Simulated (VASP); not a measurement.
# Ba8Cu5Se2O12 (a cell with a defect) in VASP: notebook, part 2 of 3

VASP 6.6.1. Earlier steps stand in the parts before.

**4. Single point, PBE**

Contents of INCAR:

```
PREC = Accurate
ENCUT = 520
EDIFF = 1E-6
ISMEAR = -1
SIGMA = 0.05
LREAL = F
LASPH = T
NELM = 120
ALGO = Normal
ISIF = 2
LWAVE = F
LCHARG = F
GGA = PE
NELECT = 220.0
NBANDS = 128
GGA_COMPAT = F
```

Contents of KPOINTS:

```
Automatic mesh
0
Gamma
  1 1 1
```

Contents of POSCAR:

```
Ba8Cu5Se2O12
1.0
    8.0174350000      0.0000000000      0.0000000000
    0.0000000000      8.0174350000      0.0000000000
    0.0000000000      0.0000000000      8.0174350000
Ba Cu Se O
8 5 2 12
Direct
    0.2260947547      0.7481694582      0.2912028598
    0.7376174550      0.2543581582      0.2192347054
    0.2836443326      0.2525495997      0.7305578405
    0.2282151336      0.2809626770      0.2362601006
    0.7673775965      0.2245107070      0.7621015948
    0.2300860562      0.7358463149      0.7647333592
    0.7548923066      0.7774805783      0.2776573804
    0.7410474796      0.7369189772      0.7406109311
    0.0015840478      0.4826855472      0.0135205337
    0.4796172342     -0.0083567874     -0.0318431019
    0.4921025241     -0.0172000147      0.4910922259
   -0.0143936309      0.5130069654      0.5052364004
    0.5206652751      0.5042136294      0.0061865173
    0.0262303343      0.0139570823     -0.0037168995
    0.5329260543      0.4889843198      0.4860407350
    0.5117097925      0.0320177214      0.2269803248
   -0.0098784711      0.5411830592      0.2624405436
    0.2691384464      0.5201039983      0.0199939257
    0.2662696985      0.0125476540      0.5000102901
    0.5239331532      0.2406630051     -0.0575495779
   -0.0592209354      0.2786427330      0.4517903793
    0.0284879142      0.4689155572      0.7506141303
    0.4938611913     -0.0400127971      0.7309195522
    0.7194071421     -0.0332151118      0.5047499606
    0.7509259508      0.4773596543     -0.0161897165
    0.0240101728      0.7513624994      0.5562003309
    0.5366803722      0.7451385636      0.0279391102
```

Run with:

```bash
$ cat potpaw_PBE.64/Ba_sv/POTCAR potpaw_PBE.64/Cu/POTCAR potpaw_PBE.64/Se/POTCAR potpaw_PBE.64/O/POTCAR > POTCAR
$ mpirun -np 1 vasp_gam > vasp.out
```

Run time: 2 min. Hardware: 1 thread of Intel Xeon 8481C, shared host; peak memory 0.52 GiB.

The run converged. Its results:

- Free energy: -140.5921 eV
- Largest force: 2.419 eV/Å

Forces in eV/Å, atoms in the order of the input:
```
Ba   0.838  1.085 -0.520
Ba   0.054 -0.517  1.066
Ba  -0.743 -0.218 -0.331
Ba   0.393 -1.332  1.045
Ba   1.142  0.034 -1.821
Ba   1.097  0.575  0.613
Ba  -0.019 -0.344 -1.293
Ba   0.169  0.233  0.506
Cu   0.190  1.037 -0.890
Cu   1.248 -0.040  1.731
Cu   0.268  0.872 -0.154
Cu   0.094 -1.027  0.233
Cu  -0.867 -0.044 -0.508
Se   0.064 -0.260  0.212
Se  -0.634  0.254  0.100
O   -0.804 -0.164  0.037
O   -0.127 -0.176 -0.352
O   -0.320 -0.348  0.239
O    0.085  0.304 -0.560
O   -1.694  0.166  0.609
O    1.019  1.162  0.709
O   -0.516 -0.442  0.237
O   -0.432 -0.322  0.578
O   -0.065  0.446  0.269
O    1.024  0.330 -0.152
O   -1.101 -1.564 -1.480
O   -0.363  0.301 -0.121
```

Levels at points of the mesh, in eV from the Fermi level:
```tsv
k point	band 108	band 109	band 110	band 111	band 112	band 113
(0.00, 0.00, 0.00)	-0.34	-0.22	-0.15	0.14	0.69	1.65
```

Caveat: the k points lie up to 0.78 Å⁻¹ apart; the cell carries a net charge on a neutralising background, which shifts energy and pressure; the cell is charged against a uniform background, so pressure and absolute levels hang on convention; the atoms stand as in a frame of molecular dynamics; spin-orbit coupling is left out, which moves the levels of the heavy elements.

**5. Single point, PBE**

Contents of INCAR:

```
SYSTEM = Ba8Cu5Se2O12
ALGO = Normal
EDIFF = 1E-6
ENCUT = 520
GGA = PE
GGA_COMPAT = .FALSE.
ISIF = 2
ISMEAR = -1
LASPH = .TRUE.
LCHARG = .FALSE.
LREAL = .FALSE.
LWAVE = .FALSE.
NBANDS = 128
NELECT = 220.0
NELM = 120
PREC = Accurate
SIGMA = 0.05
```

Contents of KPOINTS:

```
k-points
0
G
  1 1 1
  0 0 0
```

Contents of POSCAR:

```
Ba8Cu5Se2O12
1.0
    8.0174350000      0.0000000000      0.0000000000
    0.0000000000      8.0174350000      0.0000000000
    0.0000000000      0.0000000000      8.0174350000
Ba Cu Se O
8 5 2 12
Direct
    0.2647230692      0.7320795242      0.2115514501
    0.7636606970      0.2324558914      0.2586612801
    0.2215047581      0.2637377166      0.7660554778
    0.2730174925      0.1967462162      0.2590105190
    0.7549421978      0.2499552538      0.7570625767
    0.2346261616      0.7991458615      0.7155904600
    0.7677891994      0.7333392787      0.2610186425
    0.7516119557      0.7582474944      0.7626753444
   -0.0011474992      0.4984012967     -0.0021952158
    0.4746904715     -0.0055254580      0.0002369835
    0.5314916803     -0.0118990675      0.5162000066
    0.0243469389      0.5331630378      0.4872381254
    0.4733932985      0.5256169835     -0.0148551251
   -0.0254071283     -0.0194825402     -0.0017337216
    0.4502188044      0.5187444613      0.5238208978
    0.5325019785     -0.0145058862      0.2382682242
   -0.0176240905      0.5259163311      0.2589855733
    0.2404634400      0.5235839143      0.0224635435
    0.3154874346      0.0230123475      0.5042011566
    0.4582014073      0.2322563264      0.0220644134
   -0.0339759537      0.2818856654      0.5247688319
    0.0298599240      0.5555143260      0.7538321171
    0.5025547448      0.0334146769      0.7819209011
    0.7390892474     -0.0092797759      0.5123708518
    0.7455376938      0.4717967779     -0.0281885665
    0.0455881463      0.7632490940      0.4636769740
    0.5287975518      0.7531835306     -0.0384038037
```

Potentials or basis: VASP PAW PBE potentials, release 64 (Ba_sv, Cu, Se, O).

Run with:

```bash
$ cat potpaw_PBE.64/Ba_sv/POTCAR potpaw_PBE.64/Cu/POTCAR potpaw_PBE.64/Se/POTCAR potpaw_PBE.64/O/POTCAR > POTCAR
$ mpirun -np 1 vasp_gam > vasp.out
```

OUTCAR:

```text
SYSTEM = Ba8Cu5Se2O12
   EDIFF = 1E-6
   ENCUT = 520
   GGA = PE
   ISIF = 2
   ISMEAR = -1
   LASPH = .TRUE.
   LREAL = .FALSE.
   NELECT = 220.0
   NELM = 120
   PREC = Accurate

 ion  position               nearest neighbor table
   1  0.265  0.732  0.212-  18 2.27  26 2.69  17 2.83  27 2.92  16 2.96  13 2.97  10 3.18   9 3.32
                            19 3.33  12 3.34  15 3.38  14 3.51   4 3.75   7 4.00   6 4.02   7 4.05
   2  0.764  0.232  0.259-  21 2.71  16 2.72  24 2.82  17 2.93  25 3.00  20 3.10  14 3.36  11 3.40
                             9 3.53  10 3.65  12 3.68   4 3.94   5 4.00   7 4.00   7 4.02   5 4.02
   3  0.222  0.264  0.766-  22 2.80  20 2.81  21 2.82  23 2.92  18 2.93  19 2.95   9 3.19  15 3.36
                            13 3.40  12 3.49  10 3.51  14 3.54   5 3.74   6 3.75   4 4.01   4 4.12
   4  0.273  0.197  0.259-  20 2.43  19 2.43  16 2.69  10 3.09  18 3.25  21 3.33  11 3.37  14 3.62
                            15 3.63   1 3.75   2 3.94   3 4.01   2 4.09   3 4.12   1 4.31
   5  0.755  0.250  0.757-  25 2.48  21 2.53  23 2.67  24 2.86  20 3.19  22 3.30  11 3.37  14 3.39
                             9 3.39  10 3.61  13 3.65   3 3.74  15 3.76   8 3.94   2 4.00   2 4.02
   6  0.235  0.799  0.716-  26 2.54  19 2.55  22 2.57  23 2.90  27 3.10  15 3.23  11 3.24  12 3.28
                            18 3.31  10 3.37  14 3.41  13 3.63   3 3.75   8 3.90   1 4.02   1 4.08
   7  0.768  0.733  0.261-  17 2.39  26 2.77  16 2.77  24 2.89  27 3.08  25 3.13  12 3.18  14 3.33
                             9 3.38  11 3.46  13 3.64  15 3.73   2 4.00   8 4.00   1 4.00   2 4.02
   8  0.752  0.758  0.763-  27 2.40  24 2.74  22 2.76  25 2.84  23 2.98  14 3.15  11 3.23  13 3.41
                             9 3.44  10 3.48  12 3.59  15 3.63   6 3.90   5 3.94   7 4.00   7 4.03
   9  0.999  0.498  0.998-  18 1.96  22 2.02  25 2.05  17 2.11   3 3.19   1 3.32   7 3.38   5 3.39
                             8 3.44   2 3.53
  10  0.475  0.994  0.000-  23 1.79  20 1.92  16 1.97  27 2.01   4 3.09   1 3.18   6 3.37   8 3.48
                             3 3.51   5 3.61   2 3.65
  11  0.531  0.988  0.516-  24 1.66  19 1.76  23 2.17  16 2.23   8 3.23   6 3.24   4 3.37   5 3.37
                             2 3.40   7 3.46
  12  0.024  0.533  0.487-  17 1.86  26 1.86  21 2.09  22 2.15   7 3.18   6 3.28   1 3.34   3 3.49
                             8 3.59   2 3.68
  13  0.473  0.526  0.985-  27 1.89  18 1.89  25 2.23  20 2.37   1 2.97   3 3.40   8 3.41   6 3.63
                             7 3.64   5 3.65
  14  0.975  0.981  0.998-   8 3.15   7 3.33   2 3.36   5 3.39   6 3.41   1 3.51   3 3.54   4 3.62

  15  0.450  0.519  0.524-   6 3.23   3 3.36   1 3.38   4 3.63   8 3.63   7 3.73   5 3.76
  16  0.533  0.985  0.238-  10 1.97  11 2.23   4 2.69   2 2.72   7 2.77   1 2.96
  17  0.982  0.526  0.259-  12 1.86   9 2.11   7 2.39   1 2.83   2 2.93
  18  0.240  0.524  0.022-  13 1.89   9 1.96   1 2.27   3 2.93   4 3.25   6 3.31
  19  0.315  0.023  0.504-  11 1.76   4 2.43   6 2.55   3 2.95   1 3.33
  20  0.458  0.232  0.022-  10 1.92  13 2.37   4 2.43   3 2.81   2 3.10   5 3.19
  21  0.966  0.282  0.525-  12 2.09   5 2.53   2 2.71   3 2.82   4 3.33
  22  0.030  0.556  0.754-   9 2.02  12 2.15   6 2.57   8 2.76   3 2.80   5 3.30
  23  0.503  0.033  0.782-  10 1.79  11 2.17   5 2.67   6 2.90   3 2.92   8 2.98
  24  0.739  0.991  0.512-  11 1.66   8 2.74   2 2.82   5 2.86   7 2.89
  25  0.746  0.472  0.972-   9 2.05  13 2.23   5 2.48   8 2.84   2 3.00   7 3.13
  26  0.046  0.763  0.464-  12 1.86   6 2.54   1 2.69   7 2.77
  27  0.529  0.753  0.962-  13 1.89  10 2.01   8 2.40   1 2.92   7 3.08   6 3.10

  LATTYP: Found a simple cubic cell.
 ALAT       =     8.0174350000

  Lattice vectors:

 A1 = (   8.0174350000,   0.0000000000,   0.0000000000)
 A2 = (   0.0000000000,   8.0174350000,   0.0000000000)
 A3 = (   0.0000000000,   0.0000000000,   8.0174350000)

Analysis of symmetry for initial positions (statically):
=====================================================================
 Subroutine PRICEL returns:
 Original cell was already a primitive cell.

 Routine SETGRP: Setting up the symmetry group for a
[... 130 lines left out ...]
   total plane-waves  NPLWV = 216000
   dimension x,y,z NGX =    60 NGY =   60 NGZ =   60
   dimension x,y,z NGXF=   120 NGYF=  120 NGZF=  120
   ions per type =               8   5   2  12
   NGX,Y,Z   is equivalent  to a cutoff of  12.44, 12.44, 12.44 a.u.
   NGXF,Y,Z  is equivalent  to a cutoff of  24.88, 24.88, 24.88 a.u.
 SYSTEM =  Ba8Cu5Se2O12
   PREC   = accura    normal or accurate (medium, high low for compatibility)
   ISTART =      0    job   : 0-new  1-cont  2-samecut
   ICHARG =      2    charge: 1-file 2-atom 10-const
   ISPIN  =      1    spin polarized calculation?
   LNONCOLLINEAR =      F non collinear calculations
   LSORBIT =      F    spin-orbit coupling
   LASPH  =      T    aspherical Exc in radial PAW
   ENCUT  =  520.0 eV  38.22 Ry    6.18 a.u.  14.91 14.91 14.91*2*pi/ulx,y,z
   NELM   =    120;   NELMIN=  2; NELMDL= -5     # of ELM steps
   EDIFF  = 0.1E-05   stopping-criterion for ELM
   LREAL  =      F    real-space projection
[... 7 lines left out ...]
   TEBEG  =    0.0;   TEEND  =   0.0 temperature during run
   PSTRESS=    0.0 pullay stress
   NELECT =     220.0000    total number of electrons
   NUPDOWN=      -1.0000    fix difference up-down
   EMIN   =  10.00;   EMAX   =-10.00  energy-range for DOS
   EFERMI =   0.00;   METHOD = LEGACY
   ISMEAR =    -1;   SIGMA  =   0.05  broadening in eV -4-tet -1-fermi 0-gaus
   EFERMI_NEDOS =   21; number of points for ismear=-14 and -15
   IALGO  =     38    algorithm
   IMIX   =      4    mixing-type and parameters
     AMIX     =   0.40;   BMIX     =  1.00
     AMIX_MAG =   1.60;   BMIX_MAG =  1.00
  volume/ion in A,a.u.               =      19.09       128.81
  Fermi-wavevector in a.u.,A,eV,Ry     =   1.232670  2.329409 20.673728  1.519476
  Thomas-Fermi vector in A             =   2.367431
   LORBIT       =      0    0 simple, 1 ext, 2 COOP (PROOUT), +10 PAW based schemes
   GGA     = PE    functional components
   LHFCALC =     F    Hartree Fock is set to
   AEXX    =    0.0000 exact exchange contribution
   IVDW    =     0    specifies the selected vdW correction
   LEPSILON=     F    determine dielectric tensor
   LRPA    =     F    only Hartree local field effects (RPA)
 non-spin polarized calculation
  energy-cutoff  :      520.00
  volume of cell :      515.35
 maximum number of plane-waves:      6975
 NGX is ok and might be reduce to    60
   NGX = 29   NGY = 29   NGZ = 29

 number of electron     220.0000045 magnetization

 Free energy of the ion-electron system (eV)
  ---------------------------------------------------
  ext. energy  EPLUGINS =         0.00000000
  ---------------------------------------------------
  free energy    TOTEN  =      -139.39135856 eV

  energy without entropy =     -139.26191707  energy(sigma->0) =     -139.32663781

 E-fermi :   2.4432     XC(G=0):  -9.7557

 val. band max:        2.3668420314   @ k =   0.0000   0.0000   0.0000
 cond. band min:       2.4988448467   @ k =   0.0000   0.0000   0.0000
 fundamental gap:      0.1320028153
 Fermi energy:         2.4431834061

 k-point     1 :       0.0000    0.0000    0.0000
  band No.  band energies     occupation
      1     -24.0991      2.00000
      2     -24.0791      2.00000
      3     -23.8019      2.00000
      4     -23.7846      2.00000
      5     -23.6231      2.00000
      6     -23.6054      2.00000
[... 114 lines left out ...]
    121       6.3226      0.00000
    122       6.3664      0.00000
 [bands above 122 left out]

------------------------ aborting loop because EDIFF is reached ----------------------------------------

  FORCE on cell =-STRESS in cart. coord.  units (eV):
  Direction    XX          YY          ZZ          XY          YZ          ZX
  --------------------------------------------------------------------------------------
  -------------------------------------------------------------------------------------
  Total       20.2818638     14.2299442     15.5027141     -1.9471941      4.7077852     -3.9785381
  in kB       63.0539215     44.2392173     48.1961091     -6.0535968     14.6359488    -12.3688054
  external PRESSURE =      51.8297493 kB  Pullay stress =       0.0000000 kB

 VOLUME and BASIS-vectors are now :
 -----------------------------------------------------------------------------
  energy-cutoff  :      520.00
  volume of cell :      515.35
      direct lattice vectors                 reciprocal lattice vectors
     8.017435000  0.000000000  0.000000000     0.124728171  0.000000000  0.000000000
     0.000000000  8.017435000  0.000000000     0.000000000  0.124728171  0.000000000
     0.000000000  0.000000000  8.017435000     0.000000000  0.000000000  0.124728171

 POSITION                                       TOTAL-FORCE (eV/Angst)
 -----------------------------------------------------------------------------------
      2.12240      5.86940      1.69610        -0.276262      1.885314      2.456852
      6.12260      1.86370      2.07380         0.156522      0.093885      0.276290
      1.77590      2.11450      6.14180         0.614687      0.030990     -0.816866
      2.18890      1.57740      2.07660        -1.172993      0.964043      0.799800
      6.05270      2.00400      6.06970        -0.445825     -0.216770     -0.566605
      1.88110      6.40710      5.73720         0.140959     -0.186773      0.234928
[... 19 lines left out ...]
      0.36550      6.11930      3.71750        -0.201211     -0.498412     -0.086038
      4.23960      6.03860      7.70954        -1.321576      0.575136      0.931665
 -----------------------------------------------------------------------------------
    total drift:                                0.001148     -0.002008     -0.001047

  FREE ENERGIE OF THE ION-ELECTRON SYSTEM (eV)
  ---------------------------------------------------
  free  energy   TOTEN  =      -139.3913585563 eV

  energy  without entropy=     -139.2619170706  energy(sigma->0) =     -139.32663781
```

It took 4.4 min on 1 thread of Intel Xeon (Emerald Rapids), shared host; peak memory 0.52 GiB.

What came out:

| Quantity | Value |
| --- | --- |
| Free energy | -139.3914 eV |
| Largest force | 3.213 eV/Å |

Forces in eV/Å, atoms in the order of the input:
```
Ba  -0.276  1.885  2.457
Ba   0.157  0.094  0.276
Ba   0.615  0.031 -0.817
Ba  -1.173  0.964  0.800
Ba  -0.446 -0.217 -0.567
Ba   0.141 -0.187  0.235
Ba  -1.067  1.172  0.288
Ba   0.699 -0.355 -1.143
Cu  -0.472  0.609  0.199
Cu   2.048  0.260  1.128
Cu  -2.689  0.659 -0.225
Cu  -0.652 -1.260  1.654
Cu   1.751 -1.916 -0.195
Se   0.483  0.636  0.442
Se   0.670 -0.459 -0.358
O   -0.508 -0.460 -0.078
O    0.388 -1.612 -1.460
O   -0.508 -1.450 -1.259
O   -1.315  0.156  0.310
O   -0.076  0.610 -0.192
O    0.642  1.436 -0.529
O   -0.201 -0.849 -0.478
O   -0.114 -0.052 -2.137
O    3.187 -0.405  0.074
O    0.242  0.634  0.729
O   -0.201 -0.498 -0.086
O   -1.322  0.575  0.932
```

Levels at points of the mesh, in eV from the Fermi level:
```tsv
k point	band 106	band 107	band 108	band 109	band 110	band 111	band 112	band 113	band 114	band 115
(0.00, 0.00, 0.00)	-0.47	-0.36	-0.30	-0.13	-0.08	0.06	0.86	1.67	2.42	2.69
```

Caveat: the k points lie up to 0.78 Å⁻¹ apart; the cell carries a net charge on a neutralising background, which shifts energy and pressure; the cell is charged against a uniform background, so pressure and absolute levels hang on convention; the atoms stand as in a frame of molecular dynamics; spin-orbit coupling is left out, which moves the levels of the heavy elements.

(Continued in part 3 of 3.)
